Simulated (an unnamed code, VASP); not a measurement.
# Two plane-wave programs on Ga2GeSe3

File INCAR:

```
PREC = Accurate
ENCUT = 600
EDIFF = 1E-6
ISMEAR = 0
SIGMA = 0.1
LREAL = False
LASPH = True
NELM = 100
ALGO = Normal
ISIF = 3
LWAVE = False
LCHARG = False
GGA = PE
IBRION = 2
NSW = 90
EDIFFG = -0.04
```

Contents of KPOINTS:

```
regular mesh
0
Gamma
  4 4 2
```

Contents of POSCAR:

```
Ga2GeSe3
1.0
    3.8980385900      0.0000000000      0.0000000000
    0.0000000000      3.8980385900      0.0000000000
    0.0000000000      0.0000000000      8.4696726200
Ga Ge Se
2 1 3
Direct
    0.5000000000      0.0000000000      0.2626059900
    0.0000000000      0.5000000000      0.7373940100
    0.0000000000      0.0000000000      0.0000000000
    0.5000000000      0.0000000000      0.6250519800
    0.0000000000      0.5000000000      0.3749480200
    0.5000000000      0.5000000000      0.0000000000
```

Input for the unnamed code:

```yaml
crystal:
  lattice:
    - [3.89803859, 0.0, 0.0]
    - [0.0, 3.89803859, 0.0]
    - [0.0, 0.0, 8.46967262]
  atoms:
    - { symbol: Ga, position: [0.5, 0.0, 0.26260599] }
    - { symbol: Ga, position: [0.0, 0.5, 0.73739401] }
    - { symbol: Ge, position: [0.0, 0.0, 0.0] }
    - { symbol: Se, position: [0.5, 0.0, 0.62505198] }
    - { symbol: Se, position: [0.0, 0.5, 0.37494802] }
    - { symbol: Se, position: [0.5, 0.5, 0.0] }
basis:
  ecutwfc: 420
kpoints:
  mp_grid: { grid: [4, 4, 2] }
hamiltonian:
  xc: pbe
scf:
  occupations: { method: gaussian, width: 0.1 }
  lower_state_search: "off"
output:
  forces: true
  stress: true
  eigenvalues: true
relax:
  adjacent_minimum: "off"
  f_tol: 0.04
  max_steps: 70
  cell: { stress_tol: 0.4 }
```

Change from the starting cell: species swapped into the Ti2CuSb3 type (P-4m2, No. 115).

Alike in both runs: task relaxation of cell and atoms; functional PBE; k mesh 4 × 4 × 2; occupations gaussian, width 0.1 eV; no spin polarisation.

```csv
,VASP,unnamed code
version,VASP 6.6.1,unnamed code
potentials or method,"VASP PAW PBE potentials, release 64 (Ga_d, Ge_d, Se), cutoff 600 eV","scalar-relativistic, plane waves, PAW"
valence electrons in the cell,58,88
```

VASP gave:

* gap on the k mesh at the Fermi level, each at its own relaxed structure (eV): none
* relaxed volume (Å³/atom): 24.83
* relaxed cell length with the largest relative difference (Å): 10.296

Problem. Estimate the unnamed code's values.

Solution. gap on the k mesh at the Fermi level, each at its own relaxed structure (eV): none; relaxed volume (Å³/atom): 24.96; relaxed cell length with the largest relative difference (Å): 10.380.

A gap of «none» marks a metal or a gap that the smearing closes. VASP's potentials hold 58 valence electrons a cell and the unnamed code's 88, so a difference there can come from the potentials and not from the codes.

The k mesh is coarse, so the values compare programs but aren't converged. Noted on VASP's run: the volume moved by over 15 %.

How long it took:

- unnamed code: 220 s of wall time on 1 thread of an Intel Xeon at 2.5 GHz (Skylake/Cascade Lake), started by `dft run input.yaml --threads 1 --pin off --max-ram 2560MiB --backend cpu --events-out ev --progress --plain --runs-dir out`.

Each time is that of a single run on a shared host, so it is rough. The unnamed code's time covers its whole relaxation, of 14 steps. The unnamed code was a development build. These times show the scale of the cost.
